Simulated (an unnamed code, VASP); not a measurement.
**CsCl: VASP beside the unnamed code**

```xyz
2
Lattice="4.1891 0.1649 0.1649 0.1649 4.1891 0.1649 0.1649 0.1649 4.1891" Properties=species:S:1:pos:R:3 pbc="T T T"
Cs   -0.0949   -0.0949   -0.0949
Cl    2.3544    2.3544    2.3544
```

Alike in both runs: task single point; functional PBE; k mesh 6 × 6 × 6; occupations gaussian, width 0.02 eV; no spin polarisation.

```csv
,VASP,unnamed code
version,VASP 6.6.1,unnamed code
potentials or method,"VASP PAW PBE potentials, release 64 (Cs_sv, Cl), cutoff 520 eV","scalar-relativistic, plane waves, PAW"
valence electrons in the cell,16,16
```

```csv
,VASP,unnamed code,unnamed code less VASP
gap on the k mesh at the Fermi level (eV),5.08,5.09,+0.010
least direct gap on the mesh (eV),5.08,5.09,+0.010
pressure (GPa),0.9,0.9,-0.03
"traceless stress, the component that is largest in VASP (GPa)",-0.18,-0.17,+0.009
rms of the force components (eV/Å),0.064,0.063,-0.0015
```

Atom by atom the forces differ by 0.001 eV/Å (rms over components).

Spin-orbit coupling is off throughout.

Time and hardware:

|  | VASP | unnamed code |
| --- | --- | --- |
| wall time | not given | 9.4 s |
| run on | 1 core | 1 thread |
| processor | AMD EPYC 7R13 (Zen 3) | not recorded |
| launch command | `mpirun -np 1 vasp_std > vasp.out` | `dft run input.yaml --threads 1 --pin off --max-ram 1331MiB --backend cpu --events-out ev --progress --plain --runs-dir out` |

Each time is that of a single run on a host shared with other jobs, which can slow it. A time includes anything else that the run computed. The unnamed code was a development build. These times show the scale of the cost.
